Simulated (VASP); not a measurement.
# Li2Se (Fm-3m) in VASP: notebook, part 2 of 2

VASP 6.6.1. Earlier steps stand in the parts before.

## 3. Single point, PBE-based screened hybrid with 5 % exact exchange

POSCAR reads:

```
Li2Se
1.0
    0.0000000000      2.9935210614      2.9935210614
    2.9935210614      0.0000000000      2.9935210614
    2.9935210614      2.9935210614      0.0000000000
Se Li
1 2
Direct
    0.0000000000      0.0000000000      0.0000000000
    0.2500000000      0.2500000000      0.2500000000
    0.7500000000      0.7500000000      0.7500000000
```

INCAR.step1 reads:

```
SYSTEM = Li2Se
PREC = Accurate ; ENCUT = 650
EDIFF = 1E-5 ; ISMEAR = 0
SIGMA = 0.01 ; LREAL = .False.
LASPH = .True. ; NELM = 120
ALGO = Normal ; ISIF = 2
LWAVE = .True. ; GGA = PE
NBANDS = 13 ; GGA_COMPAT = .False.
```

INCAR.step2 reads:

```
SYSTEM = Li2Se
PREC = Accurate ; ENCUT = 650
EDIFF = 1E-6 ; ISMEAR = 0
SIGMA = 0.01 ; LREAL = .False.
LASPH = .True. ; NELM = 120
ALGO = Normal ; ISIF = 2
LWAVE = .False. ; LCHARG = .True.
GGA = PE ; LHFCALC = .True.
AEXX = 0.05 ; HFSCREEN = 0.2078
PRECFOCK = Normal ; LELF = .True.
LVHAR = .True. ; ISTART = 1
NBANDS = 13 ; GGA_COMPAT = .False.
```

KPOINTS reads:

```
Automatic mesh
0
Gamma
  4 4 4
  0 0 0
```

Potentials or basis: VASP PAW PBE potentials, release 64 (Se, Li_sv).

Command:

```sh
> cat potpaw_PBE.64/Se/POTCAR potpaw_PBE.64/Li_sv/POTCAR > POTCAR
> cp INCAR.step1 INCAR
> mpirun -np 1 vasp_std > vasp.out
> cp INCAR.step2 INCAR
> mpirun -np 1 vasp_std > vasp.out
```

OUTCAR:

```text
SYSTEM = Li2Se
   PREC = Accurate
   ENCUT = 650
   EDIFF = 1E-6
   ISMEAR = 0
   LREAL = .False.
   LASPH = .True.
   NELM = 120
   ISIF = 2
   GGA = PE
   LHFCALC = .True.
   AEXX = 0.05
   HFSCREEN = 0.2078
   PRECFOCK = Normal
   ISTART = 1

 ion  position               nearest neighbor table
   1  0.000  0.000  0.000-   2 2.59   3 2.59   3 2.59   3 2.59   3 2.59   2 2.59   2 2.59   2 2.59

   2  0.250  0.250  0.250-   1 2.59   1 2.59   1 2.59   1 2.59
   3  0.750  0.750  0.750-   1 2.59   1 2.59   1 2.59   1 2.59

  LATTYP: Found a face centered cubic cell.
 ALAT       =     5.9870421228

  Lattice vectors:

 A1 = (   0.0000000000,   2.9935210614,   2.9935210614)
 A2 = (   2.9935210614,   0.0000000000,   2.9935210614)
 A3 = (   2.9935210614,   2.9935210614,   0.0000000000)

Analysis of symmetry for initial positions (statically):
=====================================================================
 Subroutine PRICEL returns:
 Original cell was already a primitive cell.

 Routine SETGRP: Setting up the symmetry group for a
 face centered cubic supercell.

 Subroutine GETGRP returns: Found 48 space group operations
 (whereof 48 operations were pure point group operations)
 out of a pool of 48 trial point group operations.

The static configuration has the point symmetry O_h .

Analysis of symmetry for dynamics (positions and initial velocities):
=====================================================================
 Subroutine PRICEL returns:
 Original cell was already a primitive cell.

 Routine SETGRP: Setting up the symmetry group for a
 face centered cubic supercell.

 Subroutine GETGRP returns: Found 48 space group operations
 (whereof 48 operations were pure point group operations)
 out of a pool of 48 trial point group operations.

The dynamic configuration has the point symmetry O_h .

 Subroutine INISYM returns: Found 48 space group operations
 (whereof 48 operations are pure point group operations),
[... 116 lines left out ...]
   ENCUTFOCK=  -1.0 apply spherical cutoff to Coloumb kernel
   IVDW    =     0    specifies the selected vdW correction
   LEPSILON=     F    determine dielectric tensor
   LRPA    =     F    only Hartree local field effects (RPA)
 non-spin polarized calculation
 Gauss-broadening in eV      SIGMA  =   0.01
  energy-cutoff  :      650.00
  volume of cell :       53.65
 maximum number of plane-waves:      2044
  NGX = 28; NGY = 28; NGZ = 28

 number of electron      11.9999994 magnetization

 Free energy of the ion-electron system (eV)
  ---------------------------------------------------
  ext. energy  EPLUGINS =         0.00000000
  ---------------------------------------------------
  free energy    TOTEN  =       -11.40052896 eV

  energy without entropy =      -11.40052896  energy(sigma->0) =      -11.40052896

 E-fermi :   1.0427     XC(G=0):  -8.0214

 val. band max:        0.9265748494   @ k =   0.0000   0.0000   0.0000
 cond. band min:       4.0576153949   @ k =   0.5000   0.5000   0.0000
 fundamental gap:      3.1310405455
 Fermi energy:         1.0426603938

 k-point     1 :       0.0000    0.0000    0.0000
  band No.  band energies     occupation
      1     -44.3980      2.00000
      2     -44.3728      2.00000
      3     -10.7003      2.00000
      4       0.9266      2.00000
      5       0.9266      2.00000
      6       0.9266      2.00000
      7       4.5384      0.00000
      8       6.7517      0.00000
      9       6.7517      0.00000
     10       6.7517      0.00000
     11      11.7629      0.00000
     12      11.7629      0.00000
     13      12.1173      0.00000
[... 98 lines left out ...]
  band No.  band energies     occupation
      1     -44.3847      2.00000
      2     -44.3847      2.00000
      3     -10.1927      2.00000
      4      -1.0275      2.00000
      5      -1.0275      2.00000
      6      -0.8729      2.00000
      7       6.2657      0.00000
      8       7.5527      0.00000
      9       9.2170      0.00000
     10       9.2170      0.00000
     11      12.3294      0.00000
     12      12.3294      0.00000
     13      13.2324      0.00000

------------------------ aborting loop because EDIFF is reached ----------------------------------------

  FORCE on cell =-STRESS in cart. coord.  units (eV):
  Direction    XX          YY          ZZ          XY          YZ          ZX
  --------------------------------------------------------------------------------------
  -------------------------------------------------------------------------------------
  Total        0.0428030      0.0428030      0.0428030      0.0000000      0.0000000      0.0000000
  in kB        1.2782267      1.2782267      1.2782267      0.0000000      0.0000000      0.0000000
  external PRESSURE =       1.2782267 kB  Pullay stress =       0.0000000 kB

 VOLUME and BASIS-vectors are now :
 -----------------------------------------------------------------------------
  energy-cutoff  :      650.00
  volume of cell :       53.65
      direct lattice vectors                 reciprocal lattice vectors
     0.000000000  2.993521061  2.993521061    -0.167027387  0.167027387  0.167027387
     2.993521061  0.000000000  2.993521061     0.167027387 -0.167027387  0.167027387
     2.993521061  2.993521061  0.000000000     0.167027387  0.167027387 -0.167027387

 POSITION                                       TOTAL-FORCE (eV/Angst)
 -----------------------------------------------------------------------------------
      0.00000      0.00000      0.00000         0.000000      0.000000     -0.000000
      1.49676      1.49676      1.49676         0.000000      0.000000      0.000000
      4.49028      4.49028      4.49028        -0.000000     -0.000000     -0.000000
 -----------------------------------------------------------------------------------
    total drift:                               -0.000000      0.000000      0.000000

  FREE ENERGIE OF THE ION-ELECTRON SYSTEM (eV)
  ---------------------------------------------------
  free  energy   TOTEN  =       -11.4005289615 eV

  energy  without entropy=      -11.4005289615  energy(sigma->0) =      -11.40052896
```

OSZICAR.step1:

```text
N       E                     dE             d eps       ncg     rms          rms(c)
DAV:   1     0.504427021558E+02    0.50443E+02   -0.60920E+03   208   0.102E+03
DAV:   2    -0.330163526279E+01   -0.53744E+02   -0.50819E+02   248   0.208E+02
DAV:   3    -0.111837161786E+02   -0.78821E+01   -0.78292E+01   391   0.479E+01
DAV:   4    -0.113016052280E+02   -0.11789E+00   -0.11787E+00   263   0.922E+00
DAV:   5    -0.113042718315E+02   -0.26666E-02   -0.26665E-02   314   0.110E+00    0.276E+00
DAV:   6    -0.111259667649E+02    0.17831E+00   -0.23946E-01   241   0.192E+00    0.170E+00
DAV:   7    -0.111112847106E+02    0.14682E-01   -0.12091E-01   277   0.148E+00    0.750E-01
DAV:   8    -0.111192504242E+02   -0.79657E-02   -0.16524E-02   249   0.726E-01    0.265E-01
DAV:   9    -0.111190590020E+02    0.19142E-03   -0.54330E-04   302   0.132E-01    0.142E-01
DAV:  10    -0.111193726064E+02   -0.31360E-03   -0.61634E-04   228   0.117E-01    0.608E-02
DAV:  11    -0.111193749593E+02   -0.23529E-05   -0.40755E-05   313   0.359E-02
   1 F= -.11119375E+02 E0= -.11119375E+02  d E =-.272735E-12
```

It took 6.7 min on 1 thread of Intel Xeon 8259CL, shared host; peak memory 0.33 GiB.

Results:

| Quantity | Value |
| --- | --- |
| Free energy | -11.4005 eV |
| Pressure | 0.1 GPa |
| Band gap on the k mesh | 3.13 eV (least direct gap 3.61 eV) |

Caveat: the k points lie up to 0.45 Å⁻¹ apart; the structure was generated, so it needn't be the stable form of Li2Se; the PAW data sets were made with another functional, which shifts forces and pressure a little. A k mesh can miss the band edges.
